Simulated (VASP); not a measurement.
# BaZrO3 (Pm-3m) in VASP: elastic constants with PBE

Aim: the elastic constants of BaZrO3 with PBE.

Program: VASP 6.6.1. These are calculated values, not measurements. Logs are shortened: lines on timing, memory, paths and dates and some standing lists are left out, and cuts for length are marked.

## 1. The cell of the first run

Symmetry: Pm-3m, No. 221, cubic system. The conventional cell has a = 4.191 Å, b = 4.191 Å, c = 4.191 Å, α = 90.00°, β = 90.00°, γ = 90.00°. Ba (site symmetry m-3m) has 12 O at 2.96 Å and 8 Zr at 3.63 Å within 3.9 Å. Within 2.8 Å of Zr (site symmetry m-3m) lie 6 O at 2.10 Å. Within 2.8 Å of O (site symmetry 4/mmm) lie 2 Zr at 2.10 Å.

## 2. Elastic constants, PBE

File INCAR:

```
SYSTEM = BaZrO3
  PREC = Accurate
  ENCUT = 600
  EDIFF = 1E-8
  ISMEAR = -1
  SIGMA = 0.01
  LREAL = .False.
  LASPH = .True.
  NELM = 100
  ALGO = Normal
  ISIF = 3
  LWAVE = .False.
  LCHARG = .False.
  GGA = PE
  IBRION = 6
  NFREE = 2
  POTIM = 0.015
  NSW = 1
```

File KPOINTS:

```
Automatic mesh
0
Gamma
  5 5 5
  0 0 0
```

File POSCAR:

```
BaZrO3
1.0
    4.1913400000      0.0000000000      0.0000000000
    0.0000000000      4.1913400000      0.0000000000
    0.0000000000      0.0000000000      4.1913400000
Ba Zr O
1 1 3
Direct
    0.0000000000      0.0000000000      0.0000000000
    0.5000000000      0.5000000000      0.5000000000
    0.0000000000      0.5000000000      0.5000000000
    0.5000000000      0.0000000000      0.5000000000
    0.5000000000      0.5000000000      0.0000000000
```

Potentials or basis: VASP PAW PBE potentials, release 64 (Ba_sv, Zr_sv, O).

Launch:

```
> cat potpaw_PBE.64/Ba_sv/POTCAR potpaw_PBE.64/Zr_sv/POTCAR potpaw_PBE.64/O/POTCAR > POTCAR
> mpirun -np 1 vasp_std > vasp.out
```

OUTCAR:

```text
SYSTEM = BaZrO3
   PREC = Accurate
   ENCUT = 600
   EDIFF = 1E-8
   ISMEAR = -1
   LREAL = .False.
   LASPH = .True.
   NELM = 100
   ISIF = 3
   GGA = PE
   IBRION = 6
   NFREE = 2
   POTIM = 0.015
   NSW = 1

 ion  position               nearest neighbor table
   1  0.000  0.000  0.000-   3 2.96   4 2.96   5 2.96   3 2.96   4 2.96   3 2.96   5 2.96   3 2.96
                             4 2.96   5 2.96   4 2.96   5 2.96   2 3.63   2 3.63   2 3.63   2 3.63
   2  0.500  0.500  0.500-   3 2.10   4 2.10   5 2.10   5 2.10   4 2.10   3 2.10   1 3.63   1 3.63
                             1 3.63   1 3.63   1 3.63   1 3.63   1 3.63   1 3.63
   3  0.000  0.500  0.500-   2 2.10   2 2.10   1 2.96   1 2.96   1 2.96   1 2.96
   4  0.500  0.000  0.500-   2 2.10   2 2.10   1 2.96   1 2.96   1 2.96   1 2.96
   5  0.500  0.500  0.000-   2 2.10   2 2.10   1 2.96   1 2.96   1 2.96   1 2.96

  LATTYP: Found a simple cubic cell.
 ALAT       =     4.1913400000

  Lattice vectors:

 A1 = (   4.1913400000,   0.0000000000,   0.0000000000)
 A2 = (   0.0000000000,   4.1913400000,   0.0000000000)
 A3 = (   0.0000000000,   0.0000000000,   4.1913400000)

Analysis of symmetry for initial positions (statically):
=====================================================================
 Subroutine PRICEL returns:
 Original cell was already a primitive cell.

 Routine SETGRP: Setting up the symmetry group for a
 simple cubic supercell.

 Subroutine GETGRP returns: Found 48 space group operations
 (whereof 48 operations were pure point group operations)
 out of a pool of 48 trial point group operations.

The static configuration has the point symmetry O_h .

Analysis of symmetry for dynamics (positions and initial velocities):
=====================================================================
 Subroutine PRICEL returns:
 Original cell was already a primitive cell.

 Routine SETGRP: Setting up the symmetry group for a
 simple cubic supercell.

 Subroutine GETGRP returns: Found 48 space group operations
 (whereof 48 operations were pure point group operations)
 out of a pool of 48 trial point group operations.

The dynamic configuration has the point symmetry O_h .

 Subroutine INISYM returns: Found 48 space group operations
 (whereof 48 operations are pure point group operations),
 and found     1 'primitive' translations

----------------------------------------------------------------------------------------

                                     Primitive cell

  volume of cell :      73.6307

  direct lattice vectors                    reciprocal lattice vectors
     4.191340000  0.000000000  0.000000000     0.238587182  0.000000000  0.000000000
     0.000000000  4.191340000  0.000000000     0.000000000  0.238587182  0.000000000
     0.000000000  0.000000000  4.191340000     0.000000000  0.000000000  0.238587182

  length of vectors
     4.191340000  4.191340000  4.191340000     0.238587182  0.238587182  0.238587182

  position of ions in fractional coordinates (direct lattice)
     0.000000000  0.000000000  0.000000000
     0.500000000  0.500000000  0.500000000
     0.000000000  0.500000000  0.500000000
     0.500000000  0.000000000  0.500000000
     0.500000000  0.500000000  0.000000000

  ion indices of the primitive-cell ions
   primitive index   ion index
                 1           1
                 2           2
                 3           3
                 4           4
                 5           5

----------------------------------------------------------------------------------------

 KPOINTS: Automatic mesh

Automatic generation of k-mesh.
 Grid dimensions read from file:
 generate k-points for:    5    5    5

 Generating k-lattice:

  Cartesian coordinates                     Fractional coordinates (reciprocal lattice)
     0.047717436  0.000000000  0.000000000     0.200000000  0.000000000  0.000000000
     0.000000000  0.047717436  0.000000000     0.000000000  0.200000000  0.000000000
[... 62 lines left out ...]
     AMIX     =   0.40;   BMIX     =  1.00
     AMIX_MAG =   1.60;   BMIX_MAG =  1.00
  volume/ion in A,a.u.               =      14.73        99.38
  Fermi-wavevector in a.u.,A,eV,Ry     =   1.335802  2.524299 24.277770  1.784366
  Thomas-Fermi vector in A             =   2.464478
   LORBIT       =      0    0 simple, 1 ext, 2 COOP (PROOUT), +10 PAW based schemes
   GGA     = PE    functional components
   LHFCALC =     F    Hartree Fock is set to
   AEXX    =    0.0000 exact exchange contribution
   IVDW    =     0    specifies the selected vdW correction
   LEPSILON=     F    determine dielectric tensor
   LRPA    =     F    only Hartree local field effects (RPA)
 finite differences with symmetry
 non-spin polarized calculation
  energy-cutoff  :      600.00
  volume of cell :       73.63
 maximum number of plane-waves:      2517
 NGX is ok and might be reduce to    36
   NGX = 17   NGY = 17   NGZ = 17

--------------------------------------- Ionic step        1  -------------------------------------------

 number of electron      40.0000010 magnetization

 Free energy of the ion-electron system (eV)
  ---------------------------------------------------
  ext. energy  EPLUGINS =         0.00000000
  ---------------------------------------------------
  free energy    TOTEN  =       -41.69241097 eV

  energy without entropy =      -41.69241097  energy(sigma->0) =      -41.69241097

------------------------ aborting loop because EDIFF is reached ----------------------------------------

  FORCE on cell =-STRESS in cart. coord.  units (eV):
  Direction    XX          YY          ZZ          XY          YZ          ZX
  --------------------------------------------------------------------------------------
  -------------------------------------------------------------------------------------
  Total        2.2721668      2.2721668      2.2721668      0.0000000      0.0000000      0.0000000
  in kB       49.4415545     49.4415545     49.4415545      0.0000000      0.0000000      0.0000000
  external PRESSURE =      49.4415545 kB  Pullay stress =       0.0000000 kB
[... 98 lines left out ...]
  FREE ENERGIE OF THE ION-ELECTRON SYSTEM (eV)
  ---------------------------------------------------
  free  energy   TOTEN  =       -41.6402577575 eV

  energy  without entropy=      -41.6402577575  energy(sigma->0) =      -41.64025776

[... ionic steps 4 to 18 ...]

--------------------------------------- Ionic step       19  -------------------------------------------

 number of electron      40.0000009 magnetization

------------------------ aborting loop because EDIFF is reached ----------------------------------------
[... 73 lines left out ...]
--------------------------------------- Ionic step       21  -------------------------------------------

 number of electron      40.0000009 magnetization

 Free energy of the ion-electron system (eV)
  ---------------------------------------------------
  ext. energy  EPLUGINS =         0.00000000
  ---------------------------------------------------
  free energy    TOTEN  =       -41.69211204 eV

  energy without entropy =      -41.69211204  energy(sigma->0) =      -41.69211204

 E-fermi :   3.9469     XC(G=0): -10.7711

 val. band max:        3.6838440690   @ k =   0.4000   0.4000   0.4000
 cond. band min:       6.9775987743   @ k =   0.0000   0.0000   0.0000
 fundamental gap:      3.2937547053
 Fermi energy:         3.9469180039

 k-point     1 :       0.0000    0.0000    0.0000
  band No.  band energies     occupation
      1     -43.2325      2.00000
      2     -21.5260      2.00000
      3     -21.3938      2.00000
      4     -21.3937      2.00000
      5     -21.3937      2.00000
      6     -12.5833      2.00000
[... 637 lines left out ...]
     23       9.4296      0.00000
     24      10.9189      0.00000

 [... further k-points ...]

------------------------ aborting loop because EDIFF is reached ----------------------------------------

  FORCE on cell =-STRESS in cart. coord.  units (eV):
  Direction    XX          YY          ZZ          XY          YZ          ZX
  --------------------------------------------------------------------------------------
  -------------------------------------------------------------------------------------
  Total        2.2694222      2.2730067      2.2725462      0.0000000      0.0000000      0.0000000
  in kB       49.3818323     49.4598302     49.4498106      0.0000000      0.0000000      0.0000000
  external PRESSURE =      49.4304910 kB  Pullay stress =       0.0000000 kB
[... 20 lines left out ...]
  FREE ENERGIE OF THE ION-ELECTRON SYSTEM (eV)
  ---------------------------------------------------
  free  energy   TOTEN  =       -41.6921120445 eV

  energy  without entropy=      -41.6921120445  energy(sigma->0) =      -41.69211204

 INTERNAL STRAIN TENSORS FROM STRAINED CELLS
 ============================================

 INTERNAL STRAIN TENSOR FOR ION    1 for displacements in x,y,z  (eV/Angst):
          X           Y           Z          XY          YZ          ZX
  --------------------------------------------------------------------------------
  x     0.00000     0.00000     0.00000     0.00000     0.00000    -0.00000
  y     0.00000     0.00000     0.00000    -0.00000     0.00000     0.00000
  z     0.00000     0.00000     0.00000     0.00000     0.00000     0.00000

 INTERNAL STRAIN TENSORS FROM DISPLACED ATOMS
 ============================================

 INTERNAL STRAIN TENSOR FOR ION    1 for displacements in x,y,z  (eV/Angst):
          X           Y           Z          XY          YZ          ZX
  --------------------------------------------------------------------------------
  x     0.00000     0.00000     0.00000     0.00000     0.00000     0.00000
  y     0.00000     0.00000     0.00000     0.00000     0.00000     0.00000
  z     0.00000     0.00000     0.00000     0.00000     0.00000     0.00000

 INTERNAL STRAIN TENSOR FOR ION    5 for displacements in x,y,z  (eV/Angst):
          X           Y           Z          XY          YZ          ZX
  --------------------------------------------------------------------------------
  x     0.00000     0.00000     0.00000     0.00000     0.00000     0.00000
  y     0.00000     0.00000     0.00000     0.00000     0.00000     0.00000
  z     0.00000     0.00000     0.00000     0.00000     0.00000     0.00000

 Eigenvectors and eigenvalues of the dynamical matrix
 ----------------------------------------------------

   1 f  =   15.228578 THz    95.683980 2PiTHz  507.970695 cm-1    62.980311 meV
             X         Y         Z           dx          dy          dz
      0.000000  0.000000  0.000000    -0.000151    0.023760    0.000000
      2.095670  2.095670  2.095670    -0.000850    0.133467    0.000000
      0.000000  2.095670  2.095670     0.005839    0.264644    0.000000
      2.095670  0.000000  2.095670    -0.001685   -0.917338    0.000000
      2.095670  2.095670  0.000000    -0.001685    0.264644    0.000000
[... 105 lines left out ...]
  15 f/i=    0.001951 THz     0.012256 2PiTHz    0.065064 cm-1     0.008067 meV
             X         Y         Z           dx          dy          dz
      0.000000  0.000000  0.000000    -0.017100   -0.071906   -0.701141
      2.095670  2.095670  2.095670    -0.013925   -0.058552   -0.570932
      0.000000  2.095670  2.095670    -0.005832   -0.024513   -0.239020
      2.095670  0.000000  2.095670    -0.005830   -0.024525   -0.239020
      2.095670  2.095670  0.000000    -0.005830   -0.024513   -0.239138

--------------------------------------------------------------------------------------------------------

 ELASTIC MODULI CONTR FROM IONIC RELAXATION (kBar)
 Direction    XX          YY          ZZ          XY          YZ          ZX
 --------------------------------------------------------------------------------
 XX           0.0000      0.0000      0.0000      0.0000      0.0000      0.0000
 YY           0.0000      0.0000      0.0000      0.0000      0.0000      0.0000
 ZZ           0.0000      0.0000      0.0000      0.0000      0.0000      0.0000
 XY           0.0000      0.0000      0.0000      0.0000      0.0000      0.0000
 YZ           0.0000      0.0000      0.0000      0.0000      0.0000      0.0000
 ZX           0.0000      0.0000      0.0000      0.0000      0.0000      0.0000
 --------------------------------------------------------------------------------

 TOTAL ELASTIC MODULI (kBar)
 Direction    XX          YY          ZZ          XY          YZ          ZX
 --------------------------------------------------------------------------------
 XX        3274.9669    853.0752    853.0752     -0.0000     -0.0000     -0.0000
 YY         853.0752   3274.9669    853.0752     -0.0000     -0.0000      0.0000
 ZZ         853.0752    853.0752   3274.9669     -0.0000     -0.0000     -0.0000
 XY          -0.0000     -0.0000     -0.0000    885.3395      0.0000      0.0000
 YZ          -0.0000     -0.0000     -0.0000      0.0000    885.3395      0.0000
 ZX          -0.0000      0.0000     -0.0000      0.0000      0.0000    885.3395
 --------------------------------------------------------------------------------
```

It took 13 min on 1 thread of Intel Xeon Platinum 8559C (Emerald Rapids), shared host; peak memory 0.31 GiB.

What came out:

| Quantity | Value |
| --- | --- |
| Elastic constants C11, C12, C44 | 332, 90, 89 GPa |
| Voigt bulk modulus | 171 GPa |
| Highest phonon frequency at Γ, LO-TO splitting left out | 508 cm⁻¹ |

Phonon frequencies in cm⁻¹ (negative: imaginary):
```
              q point                                            frequencies
(0.000, 0.000, 0.000)  0 0 0 112 112 112 189 189 189 191 191 191 508 508 508
```

Elastic tensor in Voigt notation (GPa, in the Cartesian axes of the cell as first typed):
```
332  90  90   0   0   0
 90 332  90   0   0   0
 90  90 332   0   0   0
  0   0   0  89   0   0
  0   0   0   0  89   0
  0   0   0   0   0  89
```

Clamped-ion elastic tensor (GPa):
```
332  90  90   0   0   0
 90 332  90   0   0   0
 90  90 332   0   0   0
  0   0   0  89   0   0
  0   0   0   0  89   0
  0   0   0   0   0  89
```

On the elastic constants: the cell is under a pressure of 4.9 GPa, the mean of the first three numbers on the first "in kB" line of OUTCAR. With IBRION = 6, VASP's tables follow a convention in which the nine constants of the upper-left block (C11, C12, …, C33) lack the cell's pressure, while stability, moduli and sound speeds follow from the slopes of stress against strain, which include it. So 4.9 GPa was added to those nine, and the others, such as C44, are unchanged. That makes C11 332 GPa in place of 327, and the Voigt bulk modulus 171 GPa in place of 166. The table in the OUTCAR excerpt is as VASP printed it.

Caveat: the cell is under stress, which shifts elastic constants; spin-orbit coupling is left out, which moves the levels of the heavy elements.
